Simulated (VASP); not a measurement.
# RbTi (CsCl type) (Pm-3m) in VASP: electric field gradients with PBEsol

Aim: the electric field gradients of RbTi (CsCl type) with PBEsol.

Everything below comes from runs of VASP 6.6.1. Logs are shortened: lines on timing, memory, paths and dates and some standing lists are left out, and cuts for length are marked.

**1. The cell of the first run**

Symmetry: Pm-3m, No. 221, cubic system. Conventional cell: a = 3.979 Å, b = 3.979 Å, c = 3.979 Å, α = 90.00°, β = 90.00°, γ = 90.00°. Rb (site symmetry m-3m) has 8 Ti at 3.45 Å and 6 Rb at 3.98 Å within 4.5 Å. Within 4.5 Å of Ti (site symmetry m-3m) lie 8 Rb at 3.45 Å and 6 Ti at 3.98 Å.

**2. Electric field gradients, PBEsol, non-collinear spin, zero start, spin-orbit coupling**

File INCAR:

```
PREC = Accurate
ENCUT = 400
EDIFF = 1E-8
ISMEAR = -1
SIGMA = 0.03
LREAL = False
LASPH = True
NELM = 200
ALGO = Normal
ISIF = 2
LWAVE = False
LCHARG = False
LNONCOLLINEAR = True
MAGMOM = 0 0 0 0 0 0
LORBIT = 11
LSORBIT = True
GGA_COMPAT = False
LORBMOM = True
LMAXMIX = 4
GGA = PS
LEFG = True
NBANDS = 33
```

File KPOINTS:

```
regular mesh
0
Gamma
  10 10 10
```

File POSCAR:

```
RbTi
1.0
    3.9794893237      0.0000000000      0.0000000000
    0.0000000000      3.9794893237      0.0000000000
    0.0000000000      0.0000000000      3.9794893237
Rb Ti
1 1
Direct
    0.0000000000      0.0000000000      0.0000000000
    0.5000000000      0.5000000000      0.5000000000
```

Potentials or basis: VASP PAW PBE potentials, release 64 (Rb_sv, Ti_sv).

Launch:

```bash
> cat potpaw_PBE.64/Rb_sv/POTCAR potpaw_PBE.64/Ti_sv/POTCAR > POTCAR
> mpirun -np 1 vasp_ncl > vasp.out
```

OUTCAR:

```text
PREC = Accurate
   ENCUT = 400
   EDIFF = 1E-8
   ISMEAR = -1
   LREAL = False
   LASPH = True
   NELM = 200
   ISIF = 2
   LNONCOLLINEAR = True
   LORBIT = 11
   LSORBIT = True
   GGA = PS

 ion  position               nearest neighbor table
   1  0.000  0.000  0.000-   2 3.45   2 3.45   2 3.45   2 3.45   2 3.45   2 3.45   2 3.45   2 3.45

   2  0.500  0.500  0.500-   1 3.45   1 3.45   1 3.45   1 3.45   1 3.45   1 3.45   1 3.45   1 3.45

  LATTYP: Found a simple cubic cell.
 ALAT       =     3.9794893237

  Lattice vectors:

 A1 = (   3.9794893237,   0.0000000000,   0.0000000000)
 A2 = (   0.0000000000,   3.9794893237,   0.0000000000)
 A3 = (   0.0000000000,   0.0000000000,   3.9794893237)

Analysis of symmetry for initial positions (statically):
=====================================================================
 Subroutine PRICEL returns:
 Original cell was already a primitive cell.

 Routine SETGRP: Setting up the symmetry group for a
 simple cubic supercell.

 Subroutine GETGRP returns: Found 48 space group operations
 (whereof 48 operations were pure point group operations)
 out of a pool of 48 trial point group operations.

The static configuration has the point symmetry O_h .

Analysis of symmetry for dynamics (positions and initial velocities):
=====================================================================
 Subroutine PRICEL returns:
 Original cell was already a primitive cell.

 Routine SETGRP: Setting up the symmetry group for a
 simple cubic supercell.

 Subroutine GETGRP returns: Found 48 space group operations
 (whereof 48 operations were pure point group operations)
 out of a pool of 48 trial point group operations.

The dynamic configuration has the point symmetry O_h .

Analysis of structural, dynamic, and magnetic symmetry:
=====================================================================
 Subroutine PRICEL returns:
 Original cell was already a primitive cell.

 Routine SETGRP: Setting up the symmetry group for a
 simple cubic supercell.

 Subroutine GETGRP returns: Found 48 space group operations
 (whereof 48 operations were pure point group operations)
 out of a pool of 48 trial point group operations.

The overall configuration has the point symmetry O_h .

 Subroutine INISYM returns: Found 48 space group operations
 (whereof 48 operations are pure point group operations),
 and found     1 'primitive' translations

----------------------------------------------------------------------------------------

                                     Primitive cell

  volume of cell :      63.0205

  direct lattice vectors                    reciprocal lattice vectors
     3.979489324  0.000000000  0.000000000     0.251288524  0.000000000  0.000000000
     0.000000000  3.979489324  0.000000000     0.000000000  0.251288524  0.000000000
     0.000000000  0.000000000  3.979489324     0.000000000  0.000000000  0.251288524

  length of vectors
     3.979489324  3.979489324  3.979489324     0.251288524  0.251288524  0.251288524

  position of ions in fractional coordinates (direct lattice)
     0.000000000  0.000000000  0.000000000
     0.500000000  0.500000000  0.500000000

  ion indices of the primitive-cell ions
   primitive index   ion index
                 1           1
                 2           2

----------------------------------------------------------------------------------------

 KPOINTS: regular mesh

Automatic generation of k-mesh.
 Grid dimensions read from file:
 generate k-points for:   10   10   10

[... 993 lines left out ...]
  Total        0.0909791      0.0909791      0.0909791      0.0000000      0.0000000     -0.0000000
  in kB        2.3129712      2.3129712      2.3129712      0.0000000      0.0000000     -0.0000000
  external PRESSURE =       2.3129712 kB  Pullay stress =       0.0000000 kB

 VOLUME and BASIS-vectors are now :
 -----------------------------------------------------------------------------
  energy-cutoff  :      400.00
  volume of cell :       63.02
      direct lattice vectors                 reciprocal lattice vectors
     3.979489324  0.000000000  0.000000000     0.251288524  0.000000000  0.000000000
     0.000000000  3.979489324  0.000000000     0.000000000  0.251288524  0.000000000
     0.000000000  0.000000000  3.979489324     0.000000000  0.000000000  0.251288524

 POSITION                                       TOTAL-FORCE (eV/Angst)
 -----------------------------------------------------------------------------------
      0.00000      0.00000      0.00000         0.000000      0.000000      0.000000
      1.98974      1.98974      1.98974         0.000000      0.000000      0.000000
 -----------------------------------------------------------------------------------
    total drift:                                0.000000      0.000000      0.000000

  FREE ENERGIE OF THE ION-ELECTRON SYSTEM (eV)
  ---------------------------------------------------
  free  energy   TOTEN  =        -5.5443212686 eV

  energy  without entropy=       -5.5362273255  energy(sigma->0) =       -5.54027430

 Electric field gradients (V/A^2)
---------------------------------------------------------------------
 ion       V_xx      V_yy      V_zz      V_xy      V_xz      V_yz
---------------------------------------------------------------------
   1      -0.000    -0.000     0.000     0.000     0.000    -0.000
   2       0.000     0.000     0.000     0.000     0.000     0.000
---------------------------------------------------------------------

 Electric field gradients after diagonalization (V/A^2)
 (convention: |V_zz| > |V_xx| > |V_yy|)
----------------------------------------------------------------------
 ion       V_xx      V_yy      V_zz     asymmetry (V_yy - V_xx)/ V_zz
----------------------------------------------------------------------
   1      -0.000    -0.000     0.000       0.013
   2       0.000     0.000     0.000      -0.046
----------------------------------------------------------------------

           NMR quadrupolar parameters

 Cq : quadrupolar parameter    Cq=e*Q*V_zz/h
 eta: asymmetry parameters     (V_yy - V_xx)/ V_zz
 Q  : nuclear electric quadrupole moment in mb (millibarn)
----------------------------------------------------------------------
 ion       Cq(MHz)       eta       Q (mb)
----------------------------------------------------------------------
   1       0.000       0.013       1.000
   2       0.000      -0.046       1.000
----------------------------------------------------------------------

 orbital moment (x)

 # of ion     p       d       tot
 ----------------------------------------
  1         0.000  -0.000   0.000
  2         0.000   0.000   0.000
 ----------------------------------------
            0.000   0.000   0.000

 orbital moment (y)

 # of ion     p       d       tot
 ----------------------------------------
  1         0.000  -0.000   0.000
  2         0.000   0.000   0.000
 ----------------------------------------
            0.000   0.000   0.000

 orbital moment (z)

 # of ion     p       d       tot
 ----------------------------------------
  1         0.000  -0.000  -0.000
  2         0.000   0.000   0.000
 ----------------------------------------
            0.000  -0.000  -0.000

 Spin-Orbit-Coupling matrix elements

 Ion:    1  E_soc:     -0.0564859
 l=   1
     0.0000000    -0.0094173    -0.0094173
    -0.0094173     0.0000000    -0.0094173
    -0.0094173    -0.0094173     0.0000000
 l=   2
     0.0000000     0.0000019     0.0000000     0.0000019     0.0000012
     0.0000019     0.0000000     0.0000009     0.0000019     0.0000003
     0.0000000     0.0000009     0.0000000     0.0000009     0.0000000
     0.0000019     0.0000019     0.0000009     0.0000000     0.0000003
     0.0000012     0.0000003     0.0000000     0.0000003     0.0000000
 l=   3
     0.0000000     0.0000000     0.0000000     0.0000000     0.0000000     0.0000000     0.0000000
     0.0000000     0.0000000     0.0000000     0.0000000     0.0000000     0.0000000     0.0000000
     0.0000000     0.0000000     0.0000000     0.0000000     0.0000000     0.0000000     0.0000000
     0.0000000     0.0000000     0.0000000     0.0000000     0.0000000     0.0000000     0.0000000
     0.0000000     0.0000000     0.0000000     0.0000000     0.0000000     0.0000000     0.0000000
     0.0000000     0.0000000     0.0000000     0.0000000     0.0000000     0.0000000     0.0000000
     0.0000000     0.0000000     0.0000000     0.0000000     0.0000000     0.0000000     0.0000000

 Ion:    2  E_soc:     -0.0122231
 l=   1
     0.0000000    -0.0017613    -0.0017613
    -0.0017613     0.0000000    -0.0017613
    -0.0017613    -0.0017613     0.0000000
 l=   2
     0.0000000    -0.0000077     0.0000000    -0.0000077    -0.0002682
    -0.0000077     0.0000000    -0.0002012    -0.0000077    -0.0000671
     0.0000000    -0.0002012     0.0000000    -0.0002012     0.0000000
    -0.0000077    -0.0000077    -0.0002012     0.0000000    -0.0000671
    -0.0002682    -0.0000671     0.0000000    -0.0000671     0.0000000
 l=   3
     0.0000000     0.0000000     0.0000000     0.0000000     0.0000000     0.0000000     0.0000000
     0.0000000     0.0000000     0.0000000     0.0000000     0.0000000     0.0000000     0.0000000
     0.0000000     0.0000000     0.0000000     0.0000000     0.0000000     0.0000000     0.0000000
     0.0000000     0.0000000     0.0000000     0.0000000     0.0000000     0.0000000     0.0000000
     0.0000000     0.0000000     0.0000000     0.0000000     0.0000000     0.0000000     0.0000000
     0.0000000     0.0000000     0.0000000     0.0000000     0.0000000     0.0000000     0.0000000
     0.0000000     0.0000000     0.0000000     0.0000000     0.0000000     0.0000000     0.0000000

 total charge

# of ion       s       p       d       tot
------------------------------------------
    1        1.991   5.268   0.085   7.344
    2        2.231   5.975   1.850  10.056
--------------------------------------------------
tot          4.222  11.243   1.935  17.400

 magnetization (x)

# of ion       s       p       d       tot
------------------------------------------
    1       -0.000   0.000   0.000  -0.000
    2        0.000  -0.000   0.000  -0.000
--------------------------------------------------
tot          0.000  -0.000   0.000  -0.000

 magnetization (y)

# of ion       s       p       d       tot
------------------------------------------
    1       -0.000   0.000   0.000   0.000
    2        0.000   0.000  -0.000   0.000
--------------------------------------------------
tot          0.000   0.000  -0.000   0.000

 magnetization (z)

# of ion       s       p       d       tot
------------------------------------------
    1       -0.000  -0.000   0.000  -0.000
    2       -0.000   0.000   0.000   0.000
--------------------------------------------------
tot         -0.000   0.000   0.000  -0.000
```

It took 3.7 min on 1 thread of Intel Xeon 8259CL, shared host; peak memory 0.28 GiB.

Results:

| Property | Result |
| --- | --- |
| Free energy | -5.5443 eV |
| Pressure | 0.2 GPa |
| Net moment | 0.00 μB per cell |
| Largest electric field gradient by atom | under 0.05 V/Å² on every atom |
| Valence electrons inside the program's atomic spheres | Rb 7.34; Ti 10.06 |

Moments on the atoms (μB; x, y, z):
```
Rb  0.00 0.00 0.00
Ti  0.00 0.00 0.00
```

Caveat: the PAW data sets were made with another functional, which shifts forces and pressure a little.
